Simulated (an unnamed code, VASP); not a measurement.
One calculation of Cd3HgTe4, two programs

File INCAR:

```
SYSTEM = Cd3HgTe4
ALGO     = Normal         ! electronic algorithm
EDIFF    = 1E-7           ! SCF threshold, eV
EDIFFG   = -0.04          ! ionic threshold
ENCUT    = 600            ! plane-wave cutoff, eV
GGA      = PE             ! functional
IBRION   = 2              ! ionic algorithm
ISIF     = 3              ! what is computed and relaxed
ISMEAR   = 0              ! smearing method
LASPH    = .TRUE.         ! aspherical terms in the spheres
LCHARG   = .FALSE.        ! write CHGCAR
LREAL    = .FALSE.        ! projectors in reciprocal space
LWAVE    = .FALSE.        ! write WAVECAR
NELM     = 100            ! most SCF steps
NSW      = 90             ! ionic steps
PREC     = Accurate       ! precision mode
SIGMA    = 0.1            ! smearing width, eV
```

The input KPOINTS:

```
k-points
0
G
  4 4 4
  0 0 0
```

The input POSCAR:

```
Cd3HgTe4
1.0
    6.1910842600      0.0000000000      0.0000000000
    0.0000000000      6.1910842600      0.0000000000
    0.0000000000      0.0000000000      6.1910842600
Cd Hg Te
3 1 4
Direct
    0.0000000000      0.0000000000      0.5000000000
    0.0000000000      0.5000000000      0.0000000000
    0.5000000000      0.0000000000      0.0000000000
    0.5000000000      0.5000000000      0.5000000000
    0.2500000000      0.2500000000      0.2500000000
    0.2500000000      0.7500000000      0.7500000000
    0.7500000000      0.2500000000      0.7500000000
    0.7500000000      0.7500000000      0.2500000000
```

Input for the unnamed code:

```yaml
crystal:
  lattice:
    - [6.19108426, 0.0, 0.0]
    - [0.0, 6.19108426, 0.0]
    - [0.0, 0.0, 6.19108426]
  atoms:
    - { symbol: Cd, position: [0.0, 0.0, 0.5] }
    - { symbol: Cd, position: [0.0, 0.5, 0.0] }
    - { symbol: Cd, position: [0.5, 0.0, 0.0] }
    - { symbol: Hg, position: [0.5, 0.5, 0.5] }
    - { symbol: Te, position: [0.25, 0.25, 0.25] }
    - { symbol: Te, position: [0.25, 0.75, 0.75] }
    - { symbol: Te, position: [0.75, 0.25, 0.75] }
    - { symbol: Te, position: [0.75, 0.75, 0.25] }
basis:
  ecutwfc: 420
kpoints:
  mp_grid: { grid: [4, 4, 4] }
hamiltonian:
  xc: pbe
scf:
  occupations: { method: gaussian, width: 0.1 }
  lower_state_search: "off"
output:
  forces: true
  stress: true
  eigenvalues: true
relax:
  adjacent_minimum: "off"
  f_tol: 0.04
  max_steps: 70
  cell: { stress_tol: 0.4 }
```

Alike in both runs: task relaxation of cell and atoms; functional PBE; k mesh 4 × 4 × 4; occupations gaussian, width 0.1 eV; no spin polarisation.

|  | VASP | unnamed code |
| --- | --- | --- |
| version | VASP 6.6.1 | unnamed code |
| potentials or method | VASP PAW PBE potentials, release 64 (Cd, Hg, Te), cutoff 600 eV | scalar-relativistic, plane waves, PAW |
| valence electrons in the cell | 72 | 144 |

The unnamed code gave:

| Property | Result |
| --- | --- |
| gap on the k mesh at the Fermi level, each at its own relaxed structure (eV) | 0.19 |
| relaxed volume (Å³/atom) | 36.28 |
| relaxed cell length with the largest relative difference (Å) | 6.621 |

What did VASP give for the same quantities?

gap on the k mesh at the Fermi level, each at its own relaxed structure (eV): 0.18; relaxed volume (Å³/atom): 36.37; relaxed cell length with the largest relative difference (Å): 6.627.

VASP's potentials hold 72 valence electrons a cell and the unnamed code's 144, so a difference there can come from the potentials and not from the codes.

Neither program's run includes spin-orbit coupling. Noted on VASP's run: the volume moved by over 15 %.

How long it took:

|  | unnamed code | VASP |
| --- | --- | --- |
| wall time | 88 s | not given |
| run on | 1 thread | 1 core |
| processor | Arm Neoverse V2 | AMD EPYC 7R43 (Zen 3) |
| launch command | `dft run input.yaml --threads 1 --pin off --max-ram 2560MiB --backend cpu --events-out ev --progress --plain --runs-dir out` | `mpirun -np 1 vasp_std > vasp.out` |

Each time is that of a single run on a host shared with other jobs, which can slow it. The unnamed code's time covers its whole relaxation, of 5 steps. The unnamed code was a development build.
